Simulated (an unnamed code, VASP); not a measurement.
## CdH2O2: VASP beside the unnamed code

INCAR

```
SYSTEM = CdH2O2
  PREC = Accurate
  ENCUT = 520
  EDIFF = 1E-6
  ISMEAR = 0
  SIGMA = 0.05
  LREAL = .FALSE.
  LASPH = .TRUE.
  NELM = 60
  ALGO = Normal
  ISIF = 2
  LWAVE = .FALSE.
  LCHARG = .TRUE.
  GGA = PS
  LELF = .TRUE.
  LVHAR = .TRUE.
  NBANDS = 21
```

File KPOINTS:

```
regular mesh
0
G
  9 9 6
  0 0 0
```

The input POSCAR:

```
CdH2O2
1.0
    3.5682588542      0.0000000000      0.0000000000
   -1.7841294271      3.0902028150      0.0000000000
    0.0000000000      0.0000000000      4.7822686687
Cd H O
1 2 2
Direct
    0.0000000000      0.0000000000      0.0000000000
    0.6666666667      0.3333333333      0.5509607200
    0.3333333333      0.6666666667      0.4490392800
    0.6666666667      0.3333333333      0.7593720000
    0.3333333333      0.6666666667      0.2406280000
```

Input for the unnamed code:

```yaml
crystal:
  lattice:
    - [3.5682588542, 0.0, 0.0]
    - [-1.7841294271, 3.090202815, 0.0]
    - [0.0, 0.0, 4.7822686687]
  atoms:
    - { symbol: Cd, position: [0.0, 0.0, 0.0] }
    - { symbol: H, position: [0.6666666667, 0.3333333333, 0.55096072] }
    - { symbol: H, position: [0.3333333333, 0.6666666667, 0.44903928] }
    - { symbol: O, position: [0.6666666667, 0.3333333333, 0.759372] }
    - { symbol: O, position: [0.3333333333, 0.6666666667, 0.240628] }
basis:
  ecutwfc: 420
kpoints:
  mp_grid: { grid: [9, 9, 6] }
hamiltonian:
  xc: pbesol
scf:
  occupations: { method: gaussian, width: 0.05 }
output:
  forces: true
  stress: true
  eigenvalues: true
```

Change from the starting cell: strain +0.015 along x and y, +0.030 along z, atoms carried along.

Alike in both runs: task single point; functional PBEsol; k mesh 9 × 9 × 6; occupations gaussian, width 0.05 eV; no spin polarisation.

```csv
,VASP,unnamed code
version,VASP 6.6.1,unnamed code
potentials or method,"VASP PAW PBE potentials, release 64 (Cd, H, O)","scalar-relativistic, plane waves, PAW"
plane-wave cutoff (eV),520,420
valence electrons in the cell,26,34
```

The unnamed code gave:

| Property | Result |
| --- | --- |
| gap on the k mesh at the Fermi level (eV) | 1.45 |
| least direct gap on the mesh (eV) | 1.76 |
| pressure (GPa) | -7.0 |
| traceless stress, the component that is largest in VASP (GPa) | -3.04 |
| rms of the force components (eV/Å) | 0.310 |

Which values does VASP return?

gap on the k mesh at the Fermi level (eV): 1.44; least direct gap on the mesh (eV): 1.75; pressure (GPa): -6.4; traceless stress, the component that is largest in VASP (GPa): -2.73; rms of the force components (eV/Å): 0.265.

VASP's potentials were made for PBE, not for PBEsol. Atom by atom the forces differ by 0.045 eV/Å (rms over components). The functional is the same, so the differences come from potentials, cutoffs and numerics. VASP's potentials hold 26 valence electrons a cell and the unnamed code's 34, so a difference there can come from the potentials and not from the codes.
